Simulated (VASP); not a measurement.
A run of VASP 6.6.1 is set up as follows.

The input INCAR:

```
  ALGO = Normal
  EDIFF = 1E-6
  ENCUT = 500
  GGA = PE
  GGA_COMPAT = F
  ISIF = 2
  ISMEAR = 0
  LASPH = T
  LCHARG = F
  LREAL = F
  LWAVE = F
  NBANDS = 12
  NELM = 120
  PREC = Accurate
  SIGMA = 0.1
```

Contents of KPOINTS:

```
k-points
0
Gamma
  20 20 20
```

POSCAR

```
Au
1.0
    1.5747018821      1.5747018821      1.5747018821
   -1.5747018821      1.5747018821      1.5747018821
   -1.5747018821     -1.5747018821      1.5747018821
Au
1
Direct
    0.0000000000      0.0000000000      0.0000000000
```

Potentials or basis: VASP PAW PBE potentials, release 64 (Au).

The run is started by

```console
$ cat potpaw_PBE.64/Au/POTCAR > POTCAR
$ mpirun -np 1 vasp_std > vasp.out
```

Question: Predict the band gap on the k mesh.

Answer: Zero (an odd number of electrons rules out a gap without spin polarisation).

Question: What does it give for the pressure?

Answer: 29.6 GPa.

Caveat: the cell stands under pressure; spin-orbit coupling is left out, which moves the levels of the heavy elements.

Run time: the PBE single point behind this took 35 s of wall time on one MPI rank of Intel Xeon (Emerald Rapids). The host was shared, so the time is rough.
